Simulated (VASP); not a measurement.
Set up this calculation in VASP 6.6.1, as the native input.

```yaml
Task: single point
Functional: LDA
Potentials_or_basis: VASP PAW LDA potentials, release 64 (Ta_pv, N)
Cutoff: 600 eV
k_mesh: 16 × 16 × 16
Occupations: fermi-dirac, width 0.15 eV
Spin: no spin polarisation
Dipole_correction: no
Further_INCAR_settings: ALGO = Normal; EDIFF = 1e-06; NBANDS = 15
```

The structure of TaN lies in POSCAR:

```
TaN
1.0
    0.0000000000      2.1582168553      2.1582168553
    2.1582168553      0.0000000000      2.1582168553
    2.1582168553      2.1582168553      0.0000000000
Ta N
1 1
Direct
    0.5000000000      0.5000000000      0.5000000000
    0.0000000000      0.0000000000      0.0000000000
```

One way to write it, as run:

INCAR

```
ALGO = Normal
EDIFF = 1E-6
ENCUT = 600
GGA = CA
GGA_COMPAT = False
ISIF = 2
ISMEAR = -1
LASPH = True
LCHARG = False
LREAL = False
LWAVE = False
NBANDS = 15
NELM = 120
PREC = Accurate
SIGMA = 0.15
```

KPOINTS

```
k-points
0
Gamma
  16 16 16
```

Potentials or basis: VASP PAW LDA potentials, release 64 (Ta_pv, N).

Run with:

```sh
$ cat potpaw_LDA.64/Ta_pv/POTCAR potpaw_LDA.64/N/POTCAR > POTCAR
$ mpirun -np 1 vasp_std > vasp.out
```

Results of the run:

```
Pressure               : 11.2 GPa
Band gap on the k mesh : zero (bands 8 and 9 overlap by 4.35 eV)
```

Caveat: the cell stands under pressure; spin-orbit coupling is left out, which moves the levels of the heavy elements.

Wall time 26 s on 1 thread of Intel Xeon 8481C, with other jobs on the host, peak memory 0.17 GiB.
